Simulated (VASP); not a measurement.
# CaB6 (F-43m) in VASP: relaxation of cell and atoms with PBE

Aim: the relaxation of cell and atoms of CaB6 with PBE.

All numbers are computed with VASP 6.6.1; they aren't measurements. Logs are shortened: lines on timing, memory, paths and dates and some standing lists are left out, and cuts for length are marked.

### Step 1. The cell of the first run

The structure is cubic, space group F-43m (No. 216). The conventional cell has a = 6.798 Å, b = 6.798 Å, c = 6.798 Å, α = 90.00°, β = 90.00°, γ = 90.00°. Ca (site symmetry -43m) has 12 B at 2.47 Å within 3.3 Å. Within 2.1 Å of B (site symmetry 2mm) lie 4 B at 1.59 Å.

The cell was generated, and may not be a known phase.

### Step 2. Relaxation of cell and atoms, PBE

Contents of INCAR:

```
ALGO = Normal ; EDIFF = 1E-7
EDIFFG = -0.08 ; ENCUT = 500
GGA = PE ; GGA_COMPAT = F
IBRION = 2 ; ISIF = 3
ISMEAR = 0 ; LASPH = T
LCHARG = F ; LREAL = F
LWAVE = F ; NELM = 120
NELMIN = 4 ; NSW = 36
PREC = Accurate ; SIGMA = 0.2
```

Contents of KPOINTS:

```
k-points
0
Gamma
  4 4 4
```

Contents of POSCAR:

```
CaB6
1.0
    0.0000000000      3.3989147100      3.3989147100
    3.3989147100      0.0000000000      3.3989147100
    3.3989147100      3.3989147100      0.0000000000
Ca B
1 6
Direct
    0.5000000000      0.5000000000      0.5000000000
    0.0842908400      0.4157091600      0.4157091600
    0.4157091600      0.0842908400      0.0842908400
    0.4157091600      0.0842908400      0.4157091600
    0.0842908400      0.4157091600      0.0842908400
    0.4157091600      0.4157091600      0.0842908400
    0.0842908400      0.0842908400      0.4157091600
```

Potentials or basis: VASP PAW PBE potentials, release 64 (Ca_sv, B).

On the command line:

```bash
$ cat potpaw_PBE.64/Ca_sv/POTCAR potpaw_PBE.64/B/POTCAR > POTCAR
$ mpirun -np 1 vasp_std > vasp.out
```

OUTCAR:

```text
EDIFF = 1E-7
   EDIFFG = -0.08
   ENCUT = 500
   GGA = PE
   IBRION = 2
   ISIF = 3
   ISMEAR = 0
   LASPH = T
   LREAL = F
   NELM = 120
   NELMIN = 4
   NSW = 36
   PREC = Accurate

 ion  position               nearest neighbor table
   1  0.500  0.500  0.500-   2 2.47   5 2.47   7 2.47   3 2.47   4 2.47   7 2.47   3 2.47   5 2.47
                             6 2.47   2 2.47   4 2.47   6 2.47
   2  0.084  0.416  0.416-   4 1.59   5 1.59   6 1.59   7 1.59   1 2.47   1 2.47
   3  0.416  0.084  0.084-   4 1.59   5 1.59   6 1.59   7 1.59   1 2.47   1 2.47
   4  0.416  0.084  0.416-   2 1.59   3 1.59   6 1.59   7 1.59   1 2.47   1 2.47
   5  0.084  0.416  0.084-   2 1.59   3 1.59   6 1.59   7 1.59   1 2.47   1 2.47
   6  0.416  0.416  0.084-   2 1.59   3 1.59   4 1.59   5 1.59   1 2.47   1 2.47
   7  0.084  0.084  0.416-   2 1.59   3 1.59   4 1.59   5 1.59   1 2.47   1 2.47

  LATTYP: Found a face centered cubic cell.
 ALAT       =     6.7978294200

  Lattice vectors:

 A1 = (   0.0000000000,   3.3989147100,   3.3989147100)
 A2 = (   3.3989147100,   0.0000000000,   3.3989147100)
 A3 = (   3.3989147100,   3.3989147100,   0.0000000000)

Analysis of symmetry for initial positions (statically):
=====================================================================
 Subroutine PRICEL returns:
 Original cell was already a primitive cell.

 Routine SETGRP: Setting up the symmetry group for a
 face centered cubic supercell.

 Subroutine GETGRP returns: Found 24 space group operations
 (whereof 24 operations were pure point group operations)
 out of a pool of 48 trial point group operations.

The static configuration has the point symmetry T_d .

Analysis of symmetry for dynamics (positions and initial velocities):
=====================================================================
 Subroutine PRICEL returns:
 Original cell was already a primitive cell.

 Routine SETGRP: Setting up the symmetry group for a
 face centered cubic supercell.

 Subroutine GETGRP returns: Found 24 space group operations
 (whereof 24 operations were pure point group operations)
 out of a pool of 48 trial point group operations.

The dynamic configuration has the point symmetry T_d .

 Subroutine INISYM returns: Found 24 space group operations
 (whereof 24 operations are pure point group operations),
 and found     1 'primitive' translations

----------------------------------------------------------------------------------------

                                     Primitive cell

  volume of cell :      78.5327

  direct lattice vectors                    reciprocal lattice vectors
     0.000000000  3.398914710  3.398914710    -0.147105780  0.147105780  0.147105780
     3.398914710  0.000000000  3.398914710     0.147105780 -0.147105780  0.147105780
     3.398914710  3.398914710  0.000000000     0.147105780  0.147105780 -0.147105780

  length of vectors
     4.806791280  4.806791280  4.806791280     0.254794685  0.254794685  0.254794685

  position of ions in fractional coordinates (direct lattice)
     0.500000000  0.500000000  0.500000000
     0.084290840  0.415709160  0.415709160
     0.415709160  0.084290840  0.084290840
     0.415709160  0.084290840  0.415709160
     0.084290840  0.415709160  0.084290840
     0.415709160  0.415709160  0.084290840
     0.084290840  0.084290840  0.415709160

  ion indices of the primitive-cell ions
   primitive index   ion index
                 1           1
                 2           2
                 3           3
                 4           4
                 5           5
                 6           6
                 7           7

----------------------------------------------------------------------------------------

 KPOINTS: k-points

Automatic generation of k-mesh.
 Grid dimensions read from file:
 generate k-points for:    4    4    4

 Generating k-lattice:

  Cartesian coordinates                     Fractional coordinates (reciprocal lattice)
    -0.036776445  0.036776445  0.036776445     0.250000000  0.000000000  0.000000000
     0.036776445 -0.036776445  0.036776445     0.000000000  0.250000000  0.000000000
     0.036776445  0.036776445 -0.036776445     0.000000000  0.000000000  0.250000000

  Length of vectors
     0.063698671  0.063698671  0.063698671

  Shift w.r.t. Gamma in fractional coordinates (k-lattice)
     0.000000000  0.000000000  0.000000000

 Subroutine IBZKPT returns following result:
 ===========================================

 Found      8 irreducible k-points:

 Following reciprocal coordinates:
            Coordinates               Weight
  0.000000  0.000000  0.000000      1.000000
  0.250000  0.000000  0.000000      8.000000
  0.500000  0.000000  0.000000      4.000000
  0.250000  0.250000  0.000000      6.000000
  0.500000  0.250000  0.000000     24.000000
 -0.250000  0.250000  0.000000     12.000000
  0.500000  0.500000  0.000000      3.000000
 -0.250000  0.500000  0.250000      6.000000
   k-points           NKPTS =      8   k-points in BZ     NKDIM =      8   number of bands    NBANDS=     18
   number of dos      NEDOS =    301   number of ions     NIONS =      7
   total plane-waves  NPLWV =  46656
   dimension x,y,z NGX =    36 NGY =   36 NGZ =   36
   dimension x,y,z NGXF=    72 NGYF=   72 NGZF=   72
   ions per type =               1   6
   NGX,Y,Z   is equivalent  to a cutoff of  12.45, 12.45, 12.45 a.u.
   NGXF,Y,Z  is equivalent  to a cutoff of  24.90, 24.90, 24.90 a.u.
 SYSTEM =  unknown system
   PREC   = accura    normal or accurate (medium, high low for compatibility)
   ISTART =      0    job   : 0-new  1-cont  2-samecut
   ICHARG =      2    charge: 1-file 2-atom 10-const
   ISPIN  =      1    spin polarized calculation?
   LNONCOLLINEAR =      F non collinear calculations
   LSORBIT =      F    spin-orbit coupling
   LASPH  =      T    aspherical Exc in radial PAW
   ENCUT  =  500.0 eV  36.75 Ry    6.06 a.u.   8.76  8.76  8.76*2*pi/ulx,y,z
   NELM   =    120;   NELMIN=  4; NELMDL= -5     # of ELM steps
   EDIFF  = 0.1E-06   stopping-criterion for ELM
   LREAL  =      F    real-space projection
   EDIFFG = -.8E-01   stopping-criterion for IOM
   NSW    =     36    number of steps for IOM
   IBRION =      2    ionic relax: 0-MD 1-quasi-New 2-CG
   NFREE  =      1    steps in history (QN), initial steepest desc. (CG)
   ISIF   =      3    stress and relaxation
   ISYM   =      2    0-nonsym 1-usesym 2-fastsym
   POTIM  = 0.5000    time-step for ionic-motion
   TEBEG  =    0.0;   TEEND  =   0.0 temperature during run
   PSTRESS=    0.0 pullay stress
   NELECT =      28.0000    total number of electrons
   NUPDOWN=      -1.0000    fix difference up-down
   EMIN   =  10.00;   EMAX   =-10.00  energy-range for DOS
   EFERMI =   0.00;   METHOD = LEGACY
   ISMEAR =     0;   SIGMA  =   0.20  broadening in eV -4-tet -1-fermi 0-gaus
   EFERMI_NEDOS =   21; number of points for ismear=-14 and -15
   IALGO  =     38    algorithm
   IMIX   =      4    mixing-type and parameters
     AMIX     =   0.40;   BMIX     =  1.00
     AMIX_MAG =   1.60;   BMIX_MAG =  1.00
  volume/ion in A,a.u.               =      11.22        75.71
  Fermi-wavevector in a.u.,A,eV,Ry     =   1.160853  2.193694 18.334936  1.347580
  Thomas-Fermi vector in A             =   2.297431
   LORBIT       =      0    0 simple, 1 ext, 2 COOP (PROOUT), +10 PAW based schemes
   GGA     = PE    functional components
   LHFCALC =     F    Hartree Fock is set to
   AEXX    =    0.0000 exact exchange contribution
   IVDW    =     0    specifies the selected vdW correction
   LEPSILON=     F    determine dielectric tensor
   LRPA    =     F    only Hartree local field effects (RPA)
 conjugate gradient relaxation of ions
 non-spin polarized calculation
 Gauss-broadening in eV      SIGMA  =   0.20
  energy-cutoff  :      500.00
  volume of cell :       78.53
 maximum number of plane-waves:      2012
   NGX = 17   NGY = 17   NGZ = 17

--------------------------------------- Ionic step        1  -------------------------------------------

 number of electron      28.0000000 magnetization

 Free energy of the ion-electron system (eV)
  ---------------------------------------------------
  ext. energy  EPLUGINS =         0.00000000
  ---------------------------------------------------
  free energy    TOTEN  =       -32.45545868 eV

  energy without entropy =      -32.41786135  energy(sigma->0) =      -32.43666001

 E-fermi :   3.2658     XC(G=0): -10.0043

 val. band max:        3.2353010218   @ k =  -0.2500   0.5000   0.2500
 cond. band min:       3.4758273837   @ k =   0.2500   0.2500   0.0000
 fundamental gap:      0.2405263619
 Fermi energy:         3.2657695465

 k-point     1 :       0.0000    0.0000    0.0000
  band No.  band energies     occupation
      1     -35.5011      2.00000
      2     -16.8281      2.00000
      3     -16.8281      2.00000
      4     -16.8281      2.00000
      5     -13.8768      2.00000
      6      -4.8585      2.00000
[... 10 lines left out ...]
     17       3.7229      0.00123
     18      10.0387      0.00000
[... 347 lines left out ...]
  energy  without entropy=      -34.0766059483  energy(sigma->0) =      -34.09118453

--------------------------------------- Ionic step        6  -------------------------------------------

 number of electron      28.0000005 magnetization

 E-fermi :   1.9592     XC(G=0):  -9.4088

 val. band max:        1.8715946493   @ k =  -0.2500   0.5000   0.2500
 cond. band min:       2.0593868938   @ k =   0.2500   0.2500   0.0000
 fundamental gap:      0.1877922445
 Fermi energy:         1.9591909210

 k-point     1 :       0.0000    0.0000    0.0000
  band No.  band energies     occupation
      1     -36.9096      2.00000
      2     -18.1037      2.00000
      3     -18.1037      2.00000
      4     -18.1037      2.00000
      5     -12.6907      2.00000
      6      -5.0234      2.00000
[... 10 lines left out ...]
     17       2.5953      0.00001
     18       8.0041      0.00000
[... 183 lines left out ...]
  energy  without entropy=      -34.4587533511  energy(sigma->0) =      -34.47749400

--------------------------------------- Ionic step        7  -------------------------------------------

 number of electron      28.0000004 magnetization

 Free energy of the ion-electron system (eV)
  ---------------------------------------------------
  ext. energy  EPLUGINS =         0.00000000
  ---------------------------------------------------
  free energy    TOTEN  =       -34.77829154 eV

  energy without entropy =      -34.74711353  energy(sigma->0) =      -34.76270253

 E-fermi :   1.1046     XC(G=0):  -8.6260

 val. band max:        1.0597986089   @ k =   0.2500   0.2500   0.0000
 cond. band min:       1.1916180402   @ k =   0.2500   0.0000   0.0000
 fundamental gap:      0.1318194312
 Fermi energy:         1.1045511027

 k-point     1 :       0.0000    0.0000    0.0000
  band No.  band energies     occupation
      1     -38.6577      2.00000
      2     -19.7354      2.00000
      3     -19.7354      2.00000
      4     -19.7354      2.00000
      5     -13.7747      2.00000
      6      -6.1063      2.00000
[... 10 lines left out ...]
     17       1.8676      0.00000
     18       6.8833      0.00000
[... 179 lines left out ...]
  FREE ENERGIE OF THE ION-ELECTRON SYSTEM (eV)
  ---------------------------------------------------
  free  energy   TOTEN  =       -34.7782915416 eV

  energy  without entropy=      -34.7471135261  energy(sigma->0) =      -34.76270253

 reached required accuracy - stopping structural energy minimisation
```

Run time: 93 s. Hardware: 1 thread of Intel Xeon 8259CL, shared host; peak memory 0.21 GiB.

What came out:

```
Free energy                           : -34.7783 eV
Relaxed volume                        : 15.73 Å³/atom
Relaxed cell                          : a = 5.380 Å, b = 5.380 Å, c = 5.380 Å, α = 60.00°, β = 60.00°, γ = 60.00°
Space group after relaxing (to 0.1 Å) : F-43m (No. 216)
Energy gained by relaxing             : 331.8 meV/atom
Ionic steps                           : 7
Pressure after relaxing               : -0.5 GPa
Largest force after relaxing          : 0.004 eV/Å
Band gap on the k mesh                : zero (bands 14 and 15 overlap by 1.23 eV)
```

Forces on the atoms (eV/Å):
```
Ca   0.000  0.000  0.000
B   -0.004  0.000  0.000
B    0.004  0.000  0.000
B    0.000 -0.004  0.000
B    0.000  0.004  0.000
B    0.000  0.000 -0.004
B    0.000  0.000  0.004
```

The path:
```
step  energy change (eV)  largest force (eV/Å)  pressure (GPa)  volume (Å³)
   1              0.0000                4.5424           36.92        78.53
   2              2.8945                3.9211          -16.99       111.73
   3             -1.6125                1.5869            3.23        88.08
   4             -1.6444                1.2440            5.34        87.09
   5             -1.6503                1.0231            6.69        86.49
   6             -2.0408                0.7616            3.17        93.40
   7             -2.3228                0.0039           -0.53       110.11
```

Final structure:
```cif
data_structure
_symmetry_space_group_name_H-M 'P 1'
_symmetry_Int_Tables_number 1
_cell_length_a 5.3800
_cell_length_b 5.3800
_cell_length_c 5.3800
_cell_angle_alpha 60.000
_cell_angle_beta 60.000
_cell_angle_gamma 60.000
_cell_volume 110.11
loop_
_atom_site_label
_atom_site_type_symbol
_atom_site_fract_x
_atom_site_fract_y
_atom_site_fract_z
_atom_site_occupancy
Ca1 Ca 0.50000 0.50000 0.50000 1
B1 B 0.08859 0.41141 0.41141 1
B2 B 0.41141 0.08859 0.08859 1
B3 B 0.41141 0.08859 0.41141 1
B4 B 0.08859 0.41141 0.08859 1
B5 B 0.41141 0.41141 0.08859 1
B6 B 0.08859 0.08859 0.41141 1
```

Caveat: the k points lie up to 0.36 Å⁻¹ apart in the final cell, too coarse for converged energies and pressures of a metal; the volume moved by over 15 % at a fixed basis, so the end points are rough.

The gap in the log of VASP goes by the Fermi energy; the results here count the filled bands.